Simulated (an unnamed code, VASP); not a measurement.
## InGa3P4: VASP beside the unnamed code

File POSCAR:

```
InGa3P4
1.0
    3.9272950548      0.0000000000      0.0000000000
    0.0000000000      3.9272950548      0.0000000000
    0.0000000000      0.0000000000     11.1772445164
Ga P In
3 4 1
Direct
    0.0000000000      0.0000000000      0.7599994376
    0.5000000000      0.5000000000      0.0000000000
    0.0000000000      0.0000000000      0.2400005624
    0.0000000000      0.5000000000      0.8800760305
    0.5000000000      0.0000000000      0.1199239695
    0.0000000000      0.5000000000      0.3587159702
    0.5000000000      0.0000000000      0.6412840298
    0.5000000000      0.5000000000      0.5000000000
```

Contents of INCAR.step1:

```
ALGO = Normal ; EDIFF = 1E-4
ENCUT = 520 ; GGA = PE
ISMEAR = 0 ; LASPH = True
LCHARG = False ; LREAL = False
LWAVE = True ; NBANDS = 46
NELM = 60 ; PREC = Accurate
SIGMA = 0.01
```

File INCAR.step2:

```
ALGO = Normal ; EDIFF = 1E-6
ENCUT = 520 ; ISIF = 2
ISMEAR = 0 ; ISTART = 1
LASPH = True ; LCHARG = False
LMIXTAU = True ; LREAL = False
LWAVE = False ; METAGGA = R2SCAN
NBANDS = 46 ; NELM = 60
PREC = Accurate ; SIGMA = 0.01
```

KPOINTS

```
k-points
0
Gamma
  6 6 2
```

Input for the unnamed code:

```yaml
crystal:
  lattice:
    - [3.9272950548, 0.0, 0.0]
    - [0.0, 3.9272950548, 0.0]
    - [0.0, 0.0, 11.1772445164]
  atoms:
    - { symbol: Ga, position: [0.0, 0.0, 0.7599994376] }
    - { symbol: P, position: [0.0, 0.5, 0.8800760305] }
    - { symbol: Ga, position: [0.5, 0.5, 0.0] }
    - { symbol: P, position: [0.5, 0.0, 0.1199239695] }
    - { symbol: Ga, position: [0.0, 0.0, 0.2400005624] }
    - { symbol: P, position: [0.0, 0.5, 0.3587159702] }
    - { symbol: In, position: [0.5, 0.5, 0.5] }
    - { symbol: P, position: [0.5, 0.0, 0.6412840298] }
kpoints:
  mp_grid: { grid: [6, 6, 2] }
  band_path:
    path:
      - [0.0, 0.0, 0.0]
      - [0.0, 0.5, 0.0]
      - [0.5, 0.5, 0.0]
      - [0.0, 0.0, 0.5]
      - [0.0, 0.5, 0.5]
      - [0.5, 0.5, 0.5]
    npoints: 1
hamiltonian:
  xc: r2scan
scf:
  occupations: { method: fixed }
  n_extra_bands: 6
output:
  forces: true
  stress: true
  eigenvalues: true
```

Alike in both runs: task single point; functional r2SCAN; k mesh 6 × 6 × 2; no spin polarisation.

|  | VASP | unnamed code |
| --- | --- | --- |
| version | VASP 6.6.1 | unnamed code |
| potentials or method | VASP PAW PBE potentials, release 64 (Ga_d, P, In_d) | plane waves, PAW |
| plane-wave cutoff (eV) | 520 | 500 |
| occupations | gaussian, width 0.01 eV | fixed |
| valence electrons in the cell | 72 | 72 |

```tsv
	VASP	unnamed code	unnamed code less VASP
gap on the k mesh at the Fermi level (eV)	1.73	1.73	+0.002
pressure (GPa)	-0.2	0.0	+0.15
rms of the force components (eV/Å)	0.005	0.001	-0.0046
```

VASP's potentials were made for PBE, not for r2SCAN.

Run times:

|  | VASP | unnamed code |
| --- | --- | --- |
| wall time | not given | 10 s |
| run on | 1 core | 4 threads |
| processor | Intel Xeon Platinum 8488C (Sapphire Rapids) | Arm Neoverse V1 |
| launch command | `mpirun -np 1 vasp_std > vasp.out` | `dft run input.yaml --threads 4 --pin off --max-ram 6451MiB --backend cpu --events-out ev --progress --plain --runs-dir out` |

Each time is that of a single run on a host shared with other jobs, which can slow it. A run may also have computed things that aren't shown. The unnamed code was a development build.
